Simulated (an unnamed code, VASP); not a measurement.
## Two plane-wave programs on NaB2

```xyz
3
Lattice="0.0000 2.2889 6.8668 1.6185 0.0000 6.8668 1.6185 2.2889 0.0000" Properties=species:S:1:pos:R:3 pbc="T T T"
Na    0.0000    0.0000    0.0000
B     1.6185    2.2889    9.1558
B     1.6185    2.2889    4.5779
```

Alike in both runs: task relaxation of cell and atoms; functional PBE; k mesh 6 × 6 × 6; occupations gaussian, width 0.1 eV; no spin polarisation.

|  | VASP | unnamed code |
| --- | --- | --- |
| version | VASP 6.6.1 | unnamed code |
| potentials or method | VASP PAW PBE potentials, release 64 (Na_pv, B) | scalar-relativistic, plane waves, PAW |
| plane-wave cutoff (eV) | 600 | 420 |
| valence electrons in the cell | 13 | 15 |

|  | VASP | unnamed code | unnamed code less VASP |
| --- | --- | --- | --- |
| gap on the k mesh at the Fermi level, each at its own relaxed structure (eV) | none | none | - |
| relaxed volume (Å³/atom) | 14.23 | 14.22 | -0.003 |
| relaxed length of the cell vector where the two differ most in proportion (Å) | 5.101 | 5.109 | +0.0077 |

A gap of «none» marks a metal or a gap that the smearing closes. VASP's potentials hold 13 valence electrons a cell and the unnamed code's 15, so a difference there can come from the potentials and not from the codes.

The k mesh is coarse, so the values compare programs but aren't converged. Noted on VASP's run: the volume moved by over 15 %.

Cost of the runs:

- unnamed code: 30 s of wall time on 1 thread of an Intel Xeon Platinum 8259CL (Skylake/Cascade Lake), started by `dft run input.yaml --threads 1 --pin off --max-ram 2048MiB --backend cpu --events-out ev --progress --plain --runs-dir out`.

Each run was timed once on a host shared with other jobs, which can slow it. The unnamed code's time covers its whole relaxation, of 17 steps. The unnamed code was a development build. These times show the scale of the cost.
